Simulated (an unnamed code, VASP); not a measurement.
## One calculation of MgO, two programs

The input INCAR:

```
  PREC = Accurate
  ENCUT = 520
  EDIFF = 1E-6
  ISMEAR = 0
  SIGMA = 0.05
  LREAL = F
  LASPH = T
  NELM = 100
  ALGO = Normal
  ISIF = 2
  LWAVE = F
  LCHARG = F
  NBANDS = 26
```

Contents of KPOINTS:

```
regular mesh
0
Gamma
  6 6 6
```

File POSCAR:

```
MgO
1.0
    4.1607146133      0.0000000000      0.0000000000
    0.0000000000     -4.1607146133      0.0000000000
    0.0000000000      0.0000000000     -4.1607146133
Mg O
4 4
Direct
   -0.0530239000      1.0530239000      1.1249785309
    0.5000000000      0.5000000000      1.0000000000
    0.5000000000      1.0000000000      0.5000000000
    0.0000000000      0.5000000000      0.5000000000
    0.5000000000      0.0000000000      0.0000000000
    0.0000000000      0.5000000000      0.0000000000
    0.0000000000      0.0000000000      0.5000000000
    0.5000000000      0.5000000000      0.5000000000
```

Input for the unnamed code:

```yaml
crystal:
  lattice:
    - [4.1607146133, 0.0, 0.0]
    - [0.0, -4.1607146133, 0.0]
    - [0.0, 0.0, -4.1607146133]
  atoms:
    - { symbol: Mg, position: [-0.0530239, 1.0530239, 1.1249785309] }
    - { symbol: Mg, position: [0.5, 0.5, 1.0] }
    - { symbol: Mg, position: [0.5, 1.0, 0.5] }
    - { symbol: Mg, position: [0.0, 0.5, 0.5] }
    - { symbol: O, position: [0.5, 0.0, 0.0] }
    - { symbol: O, position: [0.0, 0.5, 0.0] }
    - { symbol: O, position: [0.0, 0.0, 0.5] }
    - { symbol: O, position: [0.5, 0.5, 0.5] }
basis:
  ecutwfc: 420
kpoints:
  mp_grid: { grid: [6, 6, 6] }
hamiltonian:
  xc: lda
  pseudopotentials: { kind: paw, paw: { folder: soft_1 } }
scf:
  occupations: { method: gaussian, width: 0.05 }
output:
  forces: true
  stress: true
  eigenvalues: true
```

Alike in both runs: task single point; functional LDA; k mesh 6 × 6 × 6; occupations gaussian, width 0.05 eV; no spin polarisation.

|  | VASP | unnamed code |
| --- | --- | --- |
| version | VASP 6.6.1 | unnamed code |
| potentials or method | VASP PAW LDA potentials, release 64 (Mg, O), cutoff 520 eV | scalar-relativistic, plane waves, PAW |
| valence electrons in the cell | 32 | 64 |

|  | VASP | unnamed code | unnamed code less VASP |
| --- | --- | --- | --- |
| gap on the k mesh at the Fermi level (eV) | 4.87 | 4.87 | +0.001 |
| least direct gap on the mesh (eV) | 4.87 | 4.87 | +0.001 |
| pressure (GPa) | 12.2 | 13.1 | +0.92 |
| traceless stress, the component that is largest in VASP (GPa) | 17.88 | 16.68 | -1.200 |
| rms of the force components (eV/Å) | 3.016 | 2.843 | -0.1726 |

LDA's correlation is that of Perdew and Zunger in VASP and of Perdew and Wang (1992) in the unnamed code. Atom by atom the forces differ by 0.178 eV/Å (rms over components). VASP's potentials hold 32 valence electrons a cell and the unnamed code's 64, so a difference there can come from the potentials and not from the codes.

Run times:

|  | unnamed code | VASP |
| --- | --- | --- |
| wall time | 17 s | not given |
| run on | 2 threads | 1 core |
| processor | Arm Neoverse N1 | Intel Xeon 6975P-C |
| launch command | `dft run input.yaml --threads 2 --pin off --max-ram 4096MiB --backend cpu --events-out ev --progress --plain --runs-dir out` | `mpirun -np 1 vasp_std > vasp.out` |

Each run was timed once on a shared host, so it is rough. A time includes anything else that the run computed. The unnamed code was a development build.
